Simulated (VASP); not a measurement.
Input of a VASP 6.6.1 run:

INCAR

```
PREC     = Accurate       # precision mode
ENCUT    = 600            # plane-wave cutoff, eV
EDIFF    = 1E-6           # SCF threshold, eV
ISMEAR   = 1              # smearing method
SIGMA    = 0.1            # smearing width, eV
LREAL    = F              # projectors in reciprocal space
LASPH    = T              # aspherical terms in the spheres
NELM     = 200            # most SCF steps
ALGO     = Normal         # electronic algorithm
ISIF     = 2              # what is computed and relaxed
LWAVE    = F              # write WAVECAR
LCHARG   = F              # write CHGCAR
LNONCOLLINEAR= T              # non-collinear magnetism
MAGMOM   = 0 0 0 0 0 0    # initial moments
LORBIT   = 11             # projections on sites
LSORBIT  = T              # spin-orbit coupling
GGA_COMPAT= F            
LORBMOM  = T            
LMAXMIX  = 4              # l up to which the mixer works
GGA      = CA             # functional
NBANDS   = 31             # bands
```

The input KPOINTS:

```
regular mesh
0
Gamma
  10 10 10
```

Contents of POSCAR:

```
TiRe
1.0
    3.1180000000      0.0000000000      0.0000000000
    0.0000000000      3.1180000000      0.0000000000
    0.0000000000      0.0000000000      3.1180000000
Ti Re
1 1
Direct
    0.5000000000      0.5000000000      0.5000000000
    0.0000000000      0.0000000000      0.0000000000
```

Potentials or basis: VASP PAW LDA potentials, release 64 (Ti_sv, Re).

The run is started by

```sh
$ cat potpaw_LDA.64/Ti_sv/POTCAR potpaw_LDA.64/Re/POTCAR > POTCAR
$ mpirun -np 1 vasp_ncl > vasp.out
```

**Question.** Predict the pressure.

**Answer.** -12.2 GPa.

**Question.** Predict the net moment.

**Answer.** 0.00 μB per cell.

Moments on the atoms (μB; x, y, z):
```
Ti  0.00 0.00 0.00
Re  0.00 0.00 0.00
```

Caveat: the cell stands under tension.

The LDA single point with spin-orbit coupling behind this (2 atoms in its input) needed 2.5 min (wall time) on one MPI rank of Intel Xeon (Emerald Rapids). The host was shared, so the time is rough.
